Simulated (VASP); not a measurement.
# Si16HC16 (a cell with a defect) in VASP: further runs

Si16HC16 (a cell with a defect) is run at these levels: PBE0, PBE; tasks: single point.

Everything below comes from runs of VASP 6.6.1. Logs are shortened: lines on timing, memory, paths and dates and some standing lists are left out, and cuts for length are marked.

## 1. The cell of the first run

The cell holds a defect, 33 atoms: a = 7.586 Å, b = 7.586 Å, c = 7.586 Å, α = 109.47°, β = 109.47°, γ = 109.47°.

## 2. Single point, PBE0

File POSCAR:

```
Si16HC16
1.0
   -4.3797050000      4.3797050000     -4.3797050000
    4.3797050000      4.3797050000      4.3797050000
    4.3797050000     -4.3797050000     -4.3797050000
Si C H
16 16 1
Direct
   -0.0041714200     -0.0019617200      0.7483956100
    0.0023062400      0.2493242100      0.5022020400
    0.0073581400      0.5042162200      0.2571932100
    0.0011552700      0.7493467900      0.0010412100
    0.2485148600     -0.0019700900      0.4957101000
    0.2523377800      0.2493612100      0.2478871200
    0.2471364900      0.5006232100     -0.0003138900
    0.2538553000      0.7519512000      0.7537223700
    0.5024643700     -0.0055051400      0.2523536300
    0.4791589200      0.2492645400     -0.0209799900
    0.4998123700      0.5006313800      0.7470316600
    0.5011458000      0.7493463600      0.5010464400
    0.7524829300     -0.0055198300      0.0023244900
    0.7480014700      0.2493515100      0.7521916900
    0.7573226800      0.5042107500      0.5072317500
    0.7512141000      0.7466905700      0.2510835800
    0.0029160200     -0.0003079000      0.0003728300
   -0.0022236300      0.2493358000      0.7526756800
    0.0059233100      0.5018127700      0.5057982600
    0.0006875500      0.7467372100      0.2485339000
    0.2431525400     -0.0031493500      0.7430293600
    0.2527989700      0.2493330100      0.4976573900
    0.2525556500      0.4989985200      0.2500190500
    0.2512781300      0.7519633400      0.0031825500
    0.5005005600     -0.0002967300      0.5027715700
    0.5142827100      0.2493305300      0.2458260200
    0.4956210300      0.5017434800     -0.0044959000
    0.5032912900      0.7519264900      0.7511415900
    0.7534293400     -0.0031602300      0.2533011000
    0.7459983100      0.2493288800      0.0141272900
    0.7501399300      0.4989877500      0.7524099400
    0.7486325100      0.7467114600      0.5005491300
    0.6665907900      0.2496495300      0.1665471700
```

File INCAR.step1:

```
SYSTEM = Si16HC16
PREC = Accurate ; ENCUT = 520
EDIFF = 1E-5 ; ISMEAR = -1
SIGMA = 0.01 ; LREAL = Auto
LASPH = .TRUE. ; NELM = 120
ALGO = Normal ; ISIF = 2
LWAVE = .TRUE. ; LCHARG = .FALSE.
NBANDS = 86 ; GGA = PE
NELECT = 128.0 ; GGA_COMPAT = .FALSE.
```

File INCAR.step2:

```
SYSTEM = Si16HC16
PREC = Accurate ; ENCUT = 520
EDIFF = 1E-6 ; ISMEAR = -1
SIGMA = 0.01 ; LREAL = Auto
LASPH = .TRUE. ; NELM = 120
ALGO = Normal ; ISIF = 2
LWAVE = .FALSE. ; LCHARG = .FALSE.
GGA = PE ; LHFCALC = .TRUE.
AEXX = 0.25 ; PRECFOCK = Fast
NBANDS = 86 ; ISTART = 1
NELECT = 128.0 ; GGA_COMPAT = .FALSE.
```

File KPOINTS:

```
Automatic mesh
0
G
  1 1 1
  0 0 0
```

Potentials or basis: VASP PAW PBE potentials, release 64 (Si, C, H).

Command:

```bash
$ cat potpaw_PBE.64/Si/POTCAR potpaw_PBE.64/C/POTCAR potpaw_PBE.64/H/POTCAR > POTCAR
$ cp INCAR.step1 INCAR
$ mpirun -np 1 vasp_gam > vasp.out
$ cp INCAR.step2 INCAR
$ mpirun -np 1 vasp_gam > vasp.out
```

OUTCAR:

```text
SYSTEM = Si16HC16
   PREC = Accurate
   ENCUT = 520
   EDIFF = 1E-6
   ISMEAR = -1
   LREAL = Auto
   LASPH = .TRUE.
   NELM = 120
   ISIF = 2
   GGA = PE
   LHFCALC = .TRUE.
   AEXX = 0.25
   PRECFOCK = Fast
   ISTART = 1
   NELECT = 128.0

 ion  position               nearest neighbor table
   1  0.996  0.998  0.748-  32 1.89  17 1.89  18 1.89  21 1.89  10 3.00  15 3.06  12 3.06  16 3.08
                            13 3.08   2 3.08  14 3.09   6 3.09   4 3.11   7 3.11   8 3.12   5 3.13
   2  0.002  0.249  0.502-  19 1.90  29 1.90  18 1.91  22 1.91   1 3.08   7 3.08   5 3.08  11 3.08
                             9 3.10  15 3.10  13 3.10   3 3.10   8 3.11  16 3.11  14 3.12   6 3.12
   3  0.007  0.504  0.257-  20 1.88  23 1.89  19 1.90  30 1.92  12 3.06   5 3.06   8 3.08   7 3.08
                            16 3.09   6 3.10   2 3.10  15 3.10   4 3.11  14 3.13
   4  0.001  0.749  0.001-  20 1.89  24 1.89  17 1.90  31 1.90  13 3.06  15 3.06   5 3.06   7 3.06
                            16 3.10  14 3.10   8 3.10   6 3.10   3 3.11   9 3.11   1 3.11  11 3.11
   5  0.249  0.998  0.496-  20 1.89  25 1.89  22 1.89  21 1.89  10 3.00   3 3.06   4 3.06  16 3.08
                             9 3.08   2 3.08   6 3.09  14 3.09  12 3.11  11 3.11   8 3.12   1 3.13
   6  0.252  0.249  0.248-  23 1.89  17 1.89  22 1.89  26 1.99  10 3.08  11 3.09   5 3.09   7 3.09
                             1 3.09   3 3.10  13 3.10  12 3.10   4 3.10   2 3.12  15 3.13   9 3.13
   7  0.247  0.501  1.000-  24 1.89  23 1.89  18 1.89  27 1.89  10 3.00   9 3.06   4 3.06   8 3.08
                             3 3.08   2 3.08  14 3.09   6 3.09  12 3.11   1 3.11  16 3.12  11 3.13
   8  0.254  0.752  0.754-  19 1.89  28 1.90  24 1.90  21 1.91   3 3.08  15 3.08  11 3.08   7 3.08
                            10 3.09  13 3.09   9 3.09  12 3.10   4 3.10   2 3.11   5 3.12   1 3.12
   9  0.502  0.994  0.252-  24 1.88  25 1.89  29 1.90  26 1.92  12 3.06   7 3.06  16 3.08   5 3.08
                             8 3.09   2 3.10  14 3.10  13 3.10   4 3.11   6 3.13
  10  0.479  0.249  0.979-  33 1.64  21 1.84  27 1.84  26 1.95  30 1.95   5 3.00   1 3.00  11 3.00
                             7 3.00  14 3.08   6 3.08   8 3.09  16 3.09
  11  0.500  0.501  0.747-  28 1.89  31 1.89  22 1.89  27 1.89  10 3.00  13 3.06  12 3.06   8 3.08
                            15 3.08   2 3.08   6 3.09  14 3.09   4 3.11   5 3.11  16 3.12   7 3.13
  12  0.501  0.749  0.501-  28 1.89  32 1.89  23 1.90  25 1.90   3 3.06   9 3.06   1 3.06  11 3.06
                             8 3.10   6 3.10  14 3.10  16 3.10  13 3.11   5 3.11  15 3.11   7 3.11
  13  0.752  0.994  0.002-  28 1.88  17 1.89  29 1.90  30 1.92   4 3.06  11 3.06  16 3.08   1 3.08
                             8 3.09   2 3.10   6 3.10   9 3.10  12 3.11  14 3.13
  14  0.748  0.249  0.752-  31 1.89  25 1.89  18 1.89  30 1.99  10 3.08   7 3.09   1 3.09  11 3.09
                             5 3.09  15 3.10   9 3.10   4 3.10  12 3.10   2 3.12   3 3.13  13 3.13
  15  0.757  0.504  0.507-  32 1.88  31 1.89  19 1.90  26 1.92   4 3.06   1 3.06   8 3.08  11 3.08
                            16 3.09  14 3.10   2 3.10   3 3.10  12 3.11   6 3.13
  16  0.751  0.747  0.251-  29 1.89  20 1.90  32 1.90  27 1.91  13 3.08   9 3.08   5 3.08   1 3.08
                            10 3.09   3 3.09  15 3.09   4 3.10  12 3.10   2 3.11  11 3.12   7 3.12
  17  0.003  1.000  0.000-   6 1.89   1 1.89  13 1.89   4 1.90
  18  0.998  0.249  0.753-   7 1.89   1 1.89  14 1.89   2 1.91
  19  0.006  0.502  0.506-   8 1.89  15 1.90   3 1.90   2 1.90
  20  0.001  0.747  0.249-   3 1.88   4 1.89   5 1.89  16 1.90
[... 218 lines left out ...]
   NKREDZ  =     1    reduce k-point grid by
   AEXX    =    0.2500 exact exchange contribution
   HFSCREEN=    0.0000 screening length (either q_TF or 0.3 A-1)
   HFSCREENC=   0.0000 screening length for correlation (either q_TF or 0.3 A-1)
   ENCUTFOCK=  -1.0 apply spherical cutoff to Coloumb kernel
   IVDW    =     0    specifies the selected vdW correction
   LEPSILON=     F    determine dielectric tensor
   LRPA    =     F    only Hartree local field effects (RPA)
 non-spin polarized calculation
  energy-cutoff  :      520.00
  volume of cell :      336.04
 maximum number of plane-waves:      4475
  NGX = 30; NGY = 30; NGZ = 30

 number of electron     128.0000001 magnetization

 Free energy of the ion-electron system (eV)
  ---------------------------------------------------
  ext. energy  EPLUGINS =         0.00000000
  ---------------------------------------------------
  free energy    TOTEN  =      -305.08146352 eV

  energy without entropy =     -305.08146352  energy(sigma->0) =     -305.08146352

 E-fermi :   7.2171     XC(G=0):  -8.8853

 val. band max:        6.9540021675   @ k =   0.0000   0.0000   0.0000
 cond. band min:      10.0567306660   @ k =   0.0000   0.0000   0.0000
 fundamental gap:      3.1027284985
 Fermi energy:         7.2171413373

 k-point     1 :       0.0000    0.0000    0.0000
  band No.  band energies     occupation
      1     -10.0546      2.00000
      2      -7.8658      2.00000
      3      -6.8168      2.00000
      4      -6.6821      2.00000
      5      -6.6447      2.00000
      6      -6.6128      2.00000
[... 68 lines left out ...]
     75      14.4528      0.00000
     76      14.4550      0.00000
 [bands above 76 left out]

------------------------ aborting loop because EDIFF is reached ----------------------------------------

  FORCE on cell =-STRESS in cart. coord.  units (eV):
  Direction    XX          YY          ZZ          XY          YZ          ZX
  --------------------------------------------------------------------------------------
  -------------------------------------------------------------------------------------
  Total      -19.8346708    -19.8398481    -15.5755333      3.5339003      0.0023019     -0.0135528
  in kB      -94.5673043    -94.5919888    -74.2606832     16.8488517      0.0109751     -0.0646167
  external PRESSURE =     -87.8066588 kB  Pullay stress =       0.0000000 kB

 VOLUME and BASIS-vectors are now :
 -----------------------------------------------------------------------------
  energy-cutoff  :      520.00
  volume of cell :      336.04
      direct lattice vectors                 reciprocal lattice vectors
    -4.379705000  4.379705000 -4.379705000     0.000000000  0.114162940 -0.114162940
     4.379705000  4.379705000  4.379705000     0.114162940  0.114162940  0.000000000
     4.379705000 -4.379705000 -4.379705000     0.114162940  0.000000000 -0.114162940

 POSITION                                       TOTAL-FORCE (eV/Angst)
 -----------------------------------------------------------------------------------
      3.28743      5.45480     -3.26807        -0.018109      0.000305     -0.004675
      3.28136     -1.09743     -1.11763        -0.002748      0.001954      0.007544
      3.30252      1.11411      1.04966         0.002815     -0.009855      0.007411
      3.28142      3.28242      3.27230        -0.004163      0.001708     -0.001120
      5.45372      3.28843      1.11159         0.001472     -0.013413     -0.003871
      1.07264      1.11162     -1.09871         0.013609     -0.014306      0.017127
[... 25 lines left out ...]
      2.18384      4.35691     -2.20067        -0.003643      0.038502      0.005795
     -1.09665      3.28343     -2.55551         0.000847     -0.007777      0.077638
 -----------------------------------------------------------------------------------
    total drift:                                0.028217      0.011956      0.040714

  FREE ENERGIE OF THE ION-ELECTRON SYSTEM (eV)
  ---------------------------------------------------
  free  energy   TOTEN  =      -305.0814635204 eV

  energy  without entropy=     -305.0814635204  energy(sigma->0) =     -305.08146352
```

OSZICAR.step1:

```text
N       E                     dE             d eps       ncg     rms          rms(c)
DAV:   1     0.849178072119E+03    0.84918E+03   -0.65857E+04   172   0.141E+03
DAV:   2    -0.163434956615E+03   -0.10126E+04   -0.93611E+03   248   0.279E+02
DAV:   3    -0.274307065246E+03   -0.11087E+03   -0.10937E+03   216   0.883E+01
DAV:   4    -0.277181273866E+03   -0.28742E+01   -0.28678E+01   200   0.158E+01
DAV:   5    -0.277239476453E+03   -0.58203E-01   -0.58185E-01   208   0.247E+00    0.350E+01
DAV:   6    -0.247991896207E+03    0.29248E+02   -0.99438E+01   192   0.233E+01    0.154E+01
DAV:   7    -0.247167896496E+03    0.82400E+00   -0.93362E+00   216   0.763E+00    0.700E+00
DAV:   8    -0.247065637970E+03    0.10226E+00   -0.66761E-01   200   0.225E+00    0.168E+00
DAV:   9    -0.247055350833E+03    0.10287E-01   -0.99431E-02   200   0.915E-01    0.336E-01
DAV:  10    -0.247057447675E+03   -0.20968E-02   -0.12984E-02   216   0.336E-01    0.190E-01
DAV:  11    -0.247057929288E+03   -0.48161E-03   -0.12373E-03   192   0.116E-01    0.950E-02
DAV:  12    -0.247058063941E+03   -0.13465E-03   -0.49772E-04   232   0.707E-02    0.263E-02
DAV:  13    -0.247058067491E+03   -0.35499E-05   -0.60353E-05   192   0.232E-02
   1 F= -.24705807E+03 E0= -.24705807E+03  d E =-.195755E-13
```

Wall time 5.1 min (1 thread of Intel Xeon 8481C, shared host); peak memory 0.47 GiB.

Results:

```yaml
Free_energy: -305.0815 eV
Largest_force: 0.078 eV/Å
```

Forces on the atoms (eV/Å):
```
Si  -0.018  0.000 -0.005
Si  -0.003  0.002  0.008
Si   0.003 -0.010  0.007
Si  -0.004  0.002 -0.001
Si   0.001 -0.013 -0.004
Si   0.014 -0.014  0.017
Si   0.000  0.018 -0.006
Si  -0.007 -0.010  0.011
Si  -0.008  0.006  0.005
Si  -0.001  0.005 -0.044
Si   0.012 -0.002 -0.005
Si  -0.004  0.002 -0.001
Si   0.009 -0.004  0.006
Si  -0.012  0.013  0.013
Si  -0.008  0.007  0.008
Si   0.009  0.006  0.009
C    0.017 -0.002  0.005
C   -0.003  0.000 -0.012
C    0.009  0.008  0.033
C    0.033 -0.005  0.006
C    0.015  0.014 -0.050
C    0.000 -0.001 -0.009
C    0.005 -0.014  0.005
C   -0.033  0.004  0.007
C   -0.001  0.012  0.003
C    0.024 -0.022 -0.040
C   -0.015 -0.015 -0.053
C    0.008 -0.034  0.007
C   -0.005 -0.009  0.028
C   -0.025  0.025 -0.035
C   -0.011  0.003  0.004
C   -0.004  0.039  0.006
H    0.001 -0.008  0.078
```

Levels at points of the mesh, in eV from the Fermi level:
```
           k point  band 62  band 63  band 64  band 65  band 66  band 67
(0.00, 0.00, 0.00)    -0.34    -0.28    -0.26     2.84     2.90     2.99
```

Caveat: the k points lie up to 1.01 Å⁻¹ apart, too coarse for converged energies, forces and pressures; the cell carries a net charge on a neutralising background, which shifts energy and pressure; the cell is charged against a uniform background, so pressure and absolute levels hang on convention; the PAW data sets were made with another functional, which shifts forces and pressure a little.

## 3. Single point, PBE

File INCAR:

```
SYSTEM = Si16HC16
PREC = Accurate ; ENCUT = 520
EDIFF = 1E-6 ; ISMEAR = -1
SIGMA = 0.01 ; LREAL = Auto
LASPH = .TRUE. ; NELM = 120
ALGO = Normal ; ISIF = 2
LWAVE = .FALSE. ; LCHARG = .FALSE.
GGA = PE ; NELECT = 128.0
NBANDS = 86 ; GGA_COMPAT = .FALSE.
```

KPOINTS is that of step 2.

File POSCAR:

```
Si16HC16
1.0
   -4.3797050000      4.3797050000     -4.3797050000
    4.3797050000      4.3797050000      4.3797050000
    4.3797050000     -4.3797050000     -4.3797050000
Si C H
16 16 1
Direct
   -0.0041713997     -0.0019616618      0.7483956111
    0.0023062056      0.2493242125      0.5022020890
    0.0073581440      0.5042161515      0.2571932356
    0.0011552148      0.7493467026      0.0010411660
    0.2485147972     -0.0019701099      0.4957100992
    0.2523377716      0.2493612013      0.2478871294
    0.2471365081      0.5006232155     -0.0003139481
    0.2538553396      0.7519512159      0.7537224539
    0.5024643212     -0.0055051653      0.2523536403
    0.4791588703      0.2492645053     -0.0209800660
    0.4998123161      0.5006313211      0.7470315923
    0.5011457393      0.7493463601      0.5010464175
    0.7524828727     -0.0055198923      0.0023244716
    0.7480014065      0.2493514974      0.7521916430
    0.7573226964      0.5042107859      0.5072317656
    0.7512141800      0.7466905876      0.2510835775
    0.0029160640     -0.0003078974      0.0003728562
   -0.0022236657      0.2493358571      0.7526756939
    0.0059233442      0.5018127933      0.5057983357
    0.0006876034      0.7467372803      0.2485339766
    0.2431525639     -0.0031492989      0.7430293821
    0.2527988757      0.2493330030      0.4976573765
    0.2525557087      0.4989985627      0.2500191223
    0.2512781112      0.7519633172      0.0031825203
    0.5005006045     -0.0002967095      0.5027716479
    0.5142826971      0.2493304914      0.2458260317
    0.4956210521      0.5017434964     -0.0044958507
    0.5032913176      0.7519264425      0.7511415723
    0.7534292835     -0.0031602585      0.2533010785
    0.7459983035      0.2493288932      0.0141273214
    0.7501399067      0.4989877172      0.7524099226
    0.7486324992      0.7467114794      0.5005491237
    0.6665907864      0.2496495769      0.1665471761
```

Potentials or basis: VASP PAW PBE potentials, release 64 (Si, C, H).

Command:

```bash
$ cat potpaw_PBE.64/Si/POTCAR potpaw_PBE.64/C/POTCAR potpaw_PBE.64/H/POTCAR > POTCAR
$ mpirun -np 1 vasp_gam > vasp.out
```

Run time: 82 s. Hardware: 1 thread of Intel Xeon 8481C, shared host; peak memory 0.39 GiB.

The run converged. Its results:

* Free energy: -247.0581 eV
* Largest force: 0.025 eV/Å

Forces in eV/Å, atoms in the order of the input:
```
Si  -0.002  0.002 -0.001
Si  -0.003  0.002  0.002
Si  -0.001  0.000  0.004
Si  -0.004  0.002 -0.002
Si   0.004  0.002  0.000
Si   0.001 -0.002 -0.004
Si  -0.002  0.002 -0.002
Si   0.001 -0.002  0.001
Si  -0.004 -0.003  0.002
Si  -0.001  0.004 -0.025
Si  -0.003 -0.004 -0.002
Si  -0.004  0.002 -0.002
Si  -0.001 -0.001  0.003
Si   0.001  0.001 -0.007
Si   0.002  0.003  0.004
Si   0.001 -0.002 -0.001
C    0.003 -0.007  0.009
C   -0.011  0.007 -0.008
C    0.001  0.000  0.013
C    0.005  0.002  0.004
C    0.000 -0.001 -0.008
C    0.008 -0.009 -0.006
C    0.009  0.000  0.010
C   -0.004 -0.003  0.005
C   -0.006 -0.002  0.008
C    0.007 -0.005 -0.012
C    0.000  0.000 -0.011
C    0.002 -0.006  0.005
C    0.003 -0.001  0.009
C   -0.007  0.007 -0.008
C    0.002  0.007  0.009
C    0.003  0.010  0.004
H    0.001 -0.007  0.007
```

Levels at points of the mesh, in eV from the Fermi level:
| k point | band 62 | band 63 | band 64 | band 65 | band 66 | band 67 |
| --- | --- | --- | --- | --- | --- | --- |
| (0.00, 0.00, 0.00) | -0.38 | -0.34 | -0.31 | 0.91 | 0.97 | 1.06 |

Caveat: the k points lie up to 1.01 Å⁻¹ apart, too coarse for converged energies, forces and pressures; the cell carries a net charge on a neutralising background, which shifts energy and pressure; the cell is charged against a uniform background, so pressure and absolute levels hang on convention.
